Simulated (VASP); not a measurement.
# AgHBr (P-3m1) in VASP: further runs

Aim: see how the results for AgHBr move with the level of theory and the settings. Levels: PBEsol, PBEsol+D3(BJ). Tasks: single point.

Program: VASP 6.6.1. These are calculated values, not measurements. Logs are shortened: lines on timing, memory, paths and dates and some standing lists are left out, and cuts for length are marked.

### Step 1. The cell of the first run

The structure is trigonal, space group P-3m1 (No. 164). Conventional cell: a = 3.293 Å, b = 3.293 Å, c = 9.761 Å, α = 90.00°, β = 90.00°, γ = 120.00°. Ag (site symmetry 3m) has 4 H at 1.98 to 2.08 Å and 3 Br at 2.64 Å within 2.7 Å. H (site symmetry 3m) has 4 Ag at 1.98 to 2.08 Å and 3 H at 2.22 Å and 1 Br at 2.66 Å within 2.7 Å. Within 3.5 Å of Br (site symmetry 3m) lie 3 Ag at 2.64 Å and 1 H at 2.66 Å and 6 Br at 3.29 Å.

### Step 2. Single point, PBEsol (Zr replaced by Ag, lengths x 0.945, strained)

Input file INCAR:

```
ALGO = Normal
EDIFF = 1E-7
ENCUT = 520
GGA = PS
ISIF = 2
ISMEAR = 0
LASPH = True
LCHARG = False
LREAL = False
LWAVE = False
NBANDS = 28
NELM = 60
PREC = Accurate
SIGMA = 0.1
```

Input file KPOINTS:

```
k-points
0
Gamma
  12 12 4
```

Input file POSCAR:

```
AgHBr
1.0
    3.2931327086      0.0000000000      0.0000000000
   -1.6465663543      2.8519365836      0.0000000000
    0.0000000000      0.0000000000      9.7605919008
Ag H Br
2 2 2
Direct
    0.3333333333      0.6666666667      0.6439920000
    0.6666666667      0.3333333333      0.3560080000
    0.3333333333      0.6666666667      0.4416300000
    0.6666666667      0.3333333333      0.5583700000
    0.3333333333      0.6666666667      0.1688130000
    0.6666666667      0.3333333333      0.8311870000
```

Potentials or basis: VASP PAW PBE potentials, release 64 (Ag, H, Br).

Command:

```bash
$ cat potpaw_PBE.64/Ag/POTCAR potpaw_PBE.64/H/POTCAR potpaw_PBE.64/Br/POTCAR > POTCAR
$ mpirun -np 1 vasp_std > vasp.out
```

OUTCAR:

```text
EDIFF = 1E-7
   ENCUT = 520
   GGA = PS
   ISIF = 2
   ISMEAR = 0
   LASPH = True
   LREAL = False
   NELM = 60
   PREC = Accurate

 ion  position               nearest neighbor table
   1  0.333  0.667  0.644-   3 1.98   4 2.08   4 2.08   4 2.08   6 2.64   6 2.64   6 2.64   2 3.39
                             2 3.39   2 3.39
   2  0.667  0.333  0.356-   4 1.98   3 2.08   3 2.08   3 2.08   5 2.64   5 2.64   5 2.64   1 3.39
                             1 3.39   1 3.39
   3  0.333  0.667  0.442-   1 1.98   2 2.08   2 2.08   2 2.08
   4  0.667  0.333  0.558-   2 1.98   1 2.08   1 2.08   1 2.08
   5  0.333  0.667  0.169-   2 2.64   2 2.64   2 2.64
   6  0.667  0.333  0.831-   1 2.64   1 2.64   1 2.64

  LATTYP: Found a hexagonal cell.
 ALAT       =     3.2931327086
 C/A-ratio  =     2.9639230376

  Lattice vectors:

 A1 = (   3.2931327086,   0.0000000000,   0.0000000000)
 A2 = (  -1.6465663543,   2.8519365836,   0.0000000000)
 A3 = (   0.0000000000,   0.0000000000,   9.7605919008)

Analysis of symmetry for initial positions (statically):
=====================================================================
 Subroutine PRICEL returns:
 Original cell was already a primitive cell.

 Routine SETGRP: Setting up the symmetry group for a
 hexagonal supercell.

 Subroutine GETGRP returns: Found 12 space group operations
 (whereof 12 operations were pure point group operations)
 out of a pool of 24 trial point group operations.

The static configuration has the point symmetry D_3d.

Analysis of symmetry for dynamics (positions and initial velocities):
=====================================================================
 Subroutine PRICEL returns:
 Original cell was already a primitive cell.

 Routine SETGRP: Setting up the symmetry group for a
 hexagonal supercell.

 Subroutine GETGRP returns: Found 12 space group operations
 (whereof 12 operations were pure point group operations)
 out of a pool of 24 trial point group operations.

The dynamic configuration has the point symmetry D_3d.

 Subroutine INISYM returns: Found 12 space group operations
 (whereof 12 operations are pure point group operations),
 and found     1 'primitive' translations

----------------------------------------------------------------------------------------

                                     Primitive cell

  volume of cell :      91.6696

  direct lattice vectors                    reciprocal lattice vectors
     3.293132709  0.000000000  0.000000000     0.303662223  0.175319466  0.000000000
    -1.646566354  2.851936584  0.000000000     0.000000000  0.350638933  0.000000000
     0.000000000  0.000000000  9.760591901     0.000000000  0.000000000  0.102452803

  length of vectors
     3.293132709  3.293132709  9.760591901     0.350638933  0.350638933  0.102452803

  position of ions in fractional coordinates (direct lattice)
     0.333333333  0.666666667  0.643992000
     0.666666667  0.333333333  0.356008000
     0.333333333  0.666666667  0.441630000
     0.666666667  0.333333333  0.558370000
     0.333333333  0.666666667  0.168813000
     0.666666667  0.333333333  0.831187000

  ion indices of the primitive-cell ions
   primitive index   ion index
                 1           1
                 2           2
                 3           3
                 4           4
                 5           5
                 6           6

----------------------------------------------------------------------------------------

 KPOINTS: k-points

Automatic generation of k-mesh.
 Grid dimensions read from file:
 generate k-points for:   12   12    4

 Generating k-lattice:

  Cartesian coordinates                     Fractional coordinates (reciprocal lattice)
     0.025305185  0.014609956  0.000000000     0.083333333  0.000000000  0.000000000
     0.000000000  0.029219911  0.000000000     0.000000000  0.083333333  0.000000000
     0.000000000  0.000000000  0.025613201     0.000000000  0.000000000  0.250000000

  Length of vectors
     0.029219911  0.029219911  0.025613201

  Shift w.r.t. Gamma in fractional coordinates (k-lattice)
     0.000000000  0.000000000  0.000000000

 Subroutine IBZKPT returns following result:
 ===========================================

 Found     69 irreducible k-points:

 Following reciprocal coordinates:
            Coordinates               Weight
  0.000000  0.000000  0.000000      1.000000
  0.083333 -0.000000  0.000000      6.000000
  0.166667 -0.000000  0.000000      6.000000
  0.250000 -0.000000  0.000000      6.000000
  0.333333 -0.000000  0.000000      6.000000
  0.416667 -0.000000  0.000000      6.000000
[... 16 lines left out ...]
  0.166667 -0.000000  0.250000      6.000000
  0.000000  0.166667  0.250000      6.000000
 [... further k-points ...]
   k-points           NKPTS =     69   k-points in BZ     NKDIM =     69   number of bands    NBANDS=     28
   number of dos      NEDOS =    301   number of ions     NIONS =      6
   total plane-waves  NPLWV =  46080
   dimension x,y,z NGX =    24 NGY =   24 NGZ =   80
   dimension x,y,z NGXF=    48 NGYF=   48 NGZF=  160
   ions per type =               2   2   2
   NGX,Y,Z   is equivalent  to a cutoff of  12.12, 12.12, 13.63 a.u.
   NGXF,Y,Z  is equivalent  to a cutoff of  24.23, 24.23, 27.25 a.u.
 SYSTEM =  unknown system
   PREC   = accura    normal or accurate (medium, high low for compatibility)
   ISTART =      0    job   : 0-new  1-cont  2-samecut
   ICHARG =      2    charge: 1-file 2-atom 10-const
   ISPIN  =      1    spin polarized calculation?
   LNONCOLLINEAR =      F non collinear calculations
   LSORBIT =      F    spin-orbit coupling
   LASPH  =      T    aspherical Exc in radial PAW
   ENCUT  =  520.0 eV  38.22 Ry    6.18 a.u.   6.12  6.12 18.15*2*pi/ulx,y,z
   NELM   =     60;   NELMIN=  2; NELMDL= -5     # of ELM steps
   EDIFF  = 0.1E-06   stopping-criterion for ELM
   LREAL  =      F    real-space projection
   EDIFFG = 0.1E-05   stopping-criterion for IOM
   NSW    =      0    number of steps for IOM
   IBRION =     -1    ionic relax: 0-MD 1-quasi-New 2-CG
   NFREE  =      0    steps in history (QN), initial steepest desc. (CG)
   ISIF   =      2    stress and relaxation
   ISYM   =      2    0-nonsym 1-usesym 2-fastsym
   POTIM  = 0.5000    time-step for ionic-motion
   TEBEG  =    0.0;   TEEND  =   0.0 temperature during run
   PSTRESS=    0.0 pullay stress
   NELECT =      38.0000    total number of electrons
   NUPDOWN=      -1.0000    fix difference up-down
   EMIN   =  10.00;   EMAX   =-10.00  energy-range for DOS
   EFERMI =   0.00;   METHOD = LEGACY
   ISMEAR =     0;   SIGMA  =   0.10  broadening in eV -4-tet -1-fermi 0-gaus
   EFERMI_NEDOS =   21; number of points for ismear=-14 and -15
   IALGO  =     38    algorithm
   IMIX   =      4    mixing-type and parameters
     AMIX     =   0.40;   BMIX     =  1.00
     AMIX_MAG =   1.60;   BMIX_MAG =  1.00
  volume/ion in A,a.u.               =      15.28       103.10
  Fermi-wavevector in a.u.,A,eV,Ry     =   1.220659  2.306711 20.272788  1.490008
  Thomas-Fermi vector in A             =   2.355868
   LORBIT       =      0    0 simple, 1 ext, 2 COOP (PROOUT), +10 PAW based schemes
   GGA     = PS    functional components
   LHFCALC =     F    Hartree Fock is set to
   AEXX    =    0.0000 exact exchange contribution
   IVDW    =     0    specifies the selected vdW correction
   LEPSILON=     F    determine dielectric tensor
   LRPA    =     F    only Hartree local field effects (RPA)
 non-spin polarized calculation
 Gauss-broadening in eV      SIGMA  =   0.10
  energy-cutoff  :      520.00
  volume of cell :       91.67
 maximum number of plane-waves:      2508
   NGX = 13   NGY = 13   NGZ = 37

 number of electron      37.9999996 magnetization

 Free energy of the ion-electron system (eV)
  ---------------------------------------------------
  ext. energy  EPLUGINS =         0.00000000
  ---------------------------------------------------
  free energy    TOTEN  =       -14.84634973 eV

  energy without entropy =      -14.83152259  energy(sigma->0) =      -14.83893616

 E-fermi :   4.7542     XC(G=0): -10.5924

 val. band max:        4.7387473934   @ k =   0.4167   0.1667   0.2500
 cond. band min:       4.7569140481   @ k =   0.3333   0.2500   0.2500
 fundamental gap:      0.0181666547
 Fermi energy:         4.7542269282

 k-point     1 :       0.0000    0.0000    0.0000
  band No.  band energies     occupation
      1     -11.1167      2.00000
      2     -10.9133      2.00000
      3      -4.3663      2.00000
      4      -2.4021      2.00000
      5      -0.8094      2.00000
      6      -0.3279      2.00000
[... 20 lines left out ...]
     27      15.3975      0.00000
     28      15.8259      0.00000

 k-point     2 :       0.0833   -0.0000    0.0000
  band No.  band energies     occupation
      1     -11.0503      2.00000
      2     -10.8510      2.00000
      3      -4.2718      2.00000
      4      -2.3361      2.00000
      5      -0.8382      2.00000
      6      -0.3748      2.00000
[... 20 lines left out ...]
     27      15.2409      0.00000
     28      15.2637      0.00000

 k-point     3 :       0.1667   -0.0000    0.0000
  band No.  band energies     occupation
      1     -10.8608      2.00000
      2     -10.6745      2.00000
      3      -4.0070      2.00000
      4      -2.1815      2.00000
      5      -0.9261      2.00000
      6      -0.4387      2.00000
[... 20 lines left out ...]
     27      14.6672      0.00000
     28      15.4499      0.00000

 k-point     4 :       0.2500   -0.0000    0.0000
  band No.  band energies     occupation
      1     -10.5795      2.00000
      2     -10.4159      2.00000
      3      -3.6336      2.00000
      4      -2.0624      2.00000
      5      -1.0549      2.00000
      6      -0.5172      2.00000
[... 578 lines left out ...]
     27      15.1545      0.00000
     28      15.1845      0.00000

 k-point    23 :       0.1667   -0.0000    0.2500
  band No.  band energies     occupation
      1     -10.8536      2.00000
      2     -10.6826      2.00000
      3      -3.9779      2.00000
      4      -2.2449      2.00000
      5      -0.8577      2.00000
      6      -0.4406      2.00000
[... 20 lines left out ...]
     27      14.6608      0.00000
     28      15.1206      0.00000

 k-point    24 :       0.0000    0.1667    0.2500
  band No.  band energies     occupation
      1     -10.8537      2.00000
      2     -10.6825      2.00000
      3      -3.9789      2.00000
      4      -2.2433      2.00000
      5      -0.8523      2.00000
      6      -0.4388      2.00000
[... 20 lines left out ...]
     27      14.6697      0.00000
     28      15.0543      0.00000

 [... further k-points ...]

------------------------ aborting loop because EDIFF is reached ----------------------------------------

  FORCE on cell =-STRESS in cart. coord.  units (eV):
  Direction    XX          YY          ZZ          XY          YZ          ZX
  --------------------------------------------------------------------------------------
  -------------------------------------------------------------------------------------
  Total        6.3352622      6.3352622      1.7810544      0.0000000     -0.0000000      0.0000000
  in kB      110.7260800    110.7260800     31.1288097      0.0000000     -0.0000000      0.0000000
  external PRESSURE =      84.1936566 kB  Pullay stress =       0.0000000 kB

 VOLUME and BASIS-vectors are now :
 -----------------------------------------------------------------------------
  energy-cutoff  :      520.00
  volume of cell :       91.67
      direct lattice vectors                 reciprocal lattice vectors
     3.293132709  0.000000000  0.000000000     0.303662223  0.175319466  0.000000000
    -1.646566354  2.851936584  0.000000000     0.000000000  0.350638933  0.000000000
     0.000000000  0.000000000  9.760591901     0.000000000  0.000000000  0.102452803

 POSITION                                       TOTAL-FORCE (eV/Angst)
 -----------------------------------------------------------------------------------
     -0.00000      1.90129      6.28574         0.000000      0.000000     -1.844817
      1.64657      0.95065      3.47485        -0.000000      0.000000      1.844817
     -0.00000      1.90129      4.31057         0.000000      0.000000      0.506645
      1.64657      0.95065      5.45002         0.000000     -0.000000     -0.506645
     -0.00000      1.90129      1.64771         0.000000     -0.000000     -1.239864
      1.64657      0.95065      8.11288        -0.000000      0.000000      1.239864
 -----------------------------------------------------------------------------------
    total drift:                                0.000000     -0.000000      0.000000

  FREE ENERGIE OF THE ION-ELECTRON SYSTEM (eV)
  ---------------------------------------------------
  free  energy   TOTEN  =       -14.8463497279 eV

  energy  without entropy=      -14.8315225912  energy(sigma->0) =      -14.83893616
```

Wall time 2.2 min (1 thread of Intel Xeon Platinum 8488C (Sapphire Rapids), shared host); peak memory 0.3 GiB.

What came out:

```yaml
Free_energy: -14.8463 eV
Pressure: 8.4 GPa
Largest_force: 1.845 eV/Å
Band_gap_on_the_k_mesh: zero (bands 19 and 20 overlap by 0.58 eV)
```

Forces on the atoms (eV/Å):
```
Ag   0.000  0.000 -1.845
Ag   0.000  0.000  1.845
H    0.000  0.000  0.507
H    0.000  0.000 -0.507
Br   0.000  0.000 -1.240
Br   0.000  0.000  1.240
```

Stress tensor (GPa, compression positive):
```
11.07  0.00  0.00
 0.00 11.07  0.00
 0.00  0.00  3.11
```

Caveat: the cell differs from its parent crystal (Zr replaced by Ag, lengths x 0.945, strained); the stress differs along the axes, from 3 to 11 GPa; the PAW data sets were made with another functional, which shifts forces and pressure a little; this functional lacks dispersion, which binds layers or chains, so the pressure and a relaxed spacing across them are unreliable.

(Part 1 of 2 ends here.)
